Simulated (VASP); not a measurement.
Here is a VASP 6.6.1 calculation.

The input INCAR:

```
SYSTEM = Al3GaAs4
PREC = Accurate
ENCUT = 500
EDIFF = 1E-6
ISMEAR = 0
SIGMA = 0.02
LREAL = .FALSE.
LASPH = .TRUE.
NELM = 120
ALGO = Normal
ISIF = 2
LWAVE = .FALSE.
LCHARG = .FALSE.
GGA = PE
NBANDS = 31
GGA_COMPAT = .FALSE.
```

Contents of KPOINTS:

```
regular mesh
0
G
  6 10 6
  0 0 0
```

Contents of POSCAR:

```
Al3GaAs4
1.0
    5.7525135129      0.0000000000      0.0915772904
    0.0000000000      3.5600072977      0.0000000000
    0.0945343796      0.0000000000      5.9845566686
Al Ga As
3 1 4
Direct
    0.5280839026      0.5000000000      0.1791410070
   -0.0161418664      0.5000000000      0.8330381010
   -0.0009901859      0.0000000000      0.3236668440
    0.5177010174      0.0000000000      0.6629895085
    0.1068235257      0.0000000000      0.6685608429
    0.0926909266      0.5000000000      0.1579986671
    0.6172466646      0.5000000000      0.8366948417
    0.6381850153      0.0000000000      0.3379111877
```

Potentials or basis: VASP PAW PBE potentials, release 64 (Al, Ga_d, As).

Run with:

```console
$ cat potpaw_PBE.64/Al/POTCAR potpaw_PBE.64/Ga_d/POTCAR potpaw_PBE.64/As/POTCAR > POTCAR
$ mpirun -np 1 vasp_std > vasp.out
```

Q: Estimate the band gap on the k mesh.

A: 0.51 eV.

Q: What does it give for the pressure?

A: 74.7 GPa.

Q: What does it give for the largest force?

A: 5.320 eV/Å.

Forces on the atoms (eV/Å):
```
Al  -4.277  0.000  0.469
Al   0.912  0.000 -2.003
Al   2.432  0.000  1.421
Ga  -3.862  0.000  2.499
As   2.896  0.000 -0.648
As   5.179  0.000  1.217
As  -1.551  0.000 -0.931
As  -1.730  0.000 -2.025
```

Caveat: the cell differs from its parent crystal (N replaced by As, lengths x 1.150, strained); the cell stands under pressure; forces of over 1 eV/Å act on the atoms, so gaps and moduli don't describe the material at rest. A k mesh can miss the band edges.

Timing: the PBE single point behind this (8 atoms in its input) took 5.2 min of wall time on one MPI rank of Intel Xeon Platinum 8259CL (Skylake/Cascade Lake). The host was shared with other jobs.
